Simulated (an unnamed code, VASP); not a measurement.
## ZnS in VASP and in the unnamed code

The input INCAR:

```
ALGO = Normal
EDIFF = 1E-6
ENCUT = 520
GGA = PE
ISIF = 2
ISMEAR = 0
LASPH = T
LCHARG = F
LREAL = F
LWAVE = F
NBANDS = 46
NELM = 60
PREC = Accurate
SIGMA = 0.05
```

File KPOINTS:

```
k-points
0
Gamma
  12 12 2
```

Contents of POSCAR:

```
ZnS
1.0
    3.8467234448      0.0000000000      0.0000000000
   -1.9233617224      3.3313602246      0.0000000000
    0.0000000000      0.0000000000     12.5902250307
Zn S
4 4
Direct
    0.0000000000      0.0000000000      0.0000503469
    0.0000000000      0.0000000000      0.5000503469
    0.3333333333      0.6666666667      0.2500245139
    0.6666666667      0.3333333333      0.7500245139
    0.0038845851     -0.0106128838      0.1872896977
    0.0000000000      0.0000000000      0.6872896977
    0.3333333333      0.6666666667      0.4376354415
    0.6666666667      0.3333333333      0.9376354415
```

Input for the unnamed code:

```yaml
crystal:
  lattice:
    - [3.8467234448, 0.0, 0.0]
    - [-1.9233617224, 3.3313602246, 0.0]
    - [0.0, 0.0, 12.5902250307]
  atoms:
    - { symbol: Zn, position: [0.0, 0.0, 5.03469e-05] }
    - { symbol: Zn, position: [0.0, 0.0, 0.5000503469] }
    - { symbol: Zn, position: [0.3333333333, 0.6666666667, 0.2500245139] }
    - { symbol: Zn, position: [0.6666666667, 0.3333333333, 0.7500245139] }
    - { symbol: S, position: [0.0038845851, -0.0106128838, 0.1872896977] }
    - { symbol: S, position: [0.0, 0.0, 0.6872896977] }
    - { symbol: S, position: [0.3333333333, 0.6666666667, 0.4376354415] }
    - { symbol: S, position: [0.6666666667, 0.3333333333, 0.9376354415] }
basis:
  ecutwfc: 420
kpoints:
  mp_grid: { grid: [12, 12, 2] }
hamiltonian:
  xc: pbe
scf:
  occupations: { method: gaussian, width: 0.05 }
output:
  forces: true
  stress: true
  eigenvalues: true
```

Alike in both runs: task single point; functional PBE; k mesh 12 × 12 × 2; occupations gaussian, width 0.05 eV; no spin polarisation.

|  | VASP | unnamed code |
| --- | --- | --- |
| version | VASP 6.6.1 | unnamed code |
| potentials or method | VASP PAW PBE potentials, release 64 (Zn, S) | scalar-relativistic, plane waves, PAW |
| plane-wave cutoff (eV) | 520 | 420 |
| valence electrons in the cell | 72 | 72 |

```tsv
	VASP	unnamed code	unnamed code less VASP
gap on the k mesh at the Fermi level (eV)	2.04	2.04	-0.004
least direct gap on the mesh (eV)	2.04	2.04	-0.004
pressure (GPa)	0.2	0.0	-0.15
traceless stress, the component that is largest in VASP (GPa)	-0.16	-0.16	+0.002
rms of the force components (eV/Å)	0.088	0.087	-0.0007
```

Atom by atom the forces differ by 0.001 eV/Å (rms over components).

Cost of the runs:

|  | VASP | unnamed code |
| --- | --- | --- |
| wall time | not given | 22 s |
| run on | 1 core | 2 threads |
| processor | virtual AMD Turin | Intel Xeon 6975P-C (Granite Rapids) |
| launch command | `mpirun -np 1 vasp_std > vasp.out` | `dft run input.yaml --threads 2 --pin off --max-ram 5120MiB --backend cpu --events-out ev --progress --plain --runs-dir out` |

Each time is that of a single run on a host shared with other jobs, which can slow it. A run may also have computed things that aren't shown. The unnamed code was a development build.
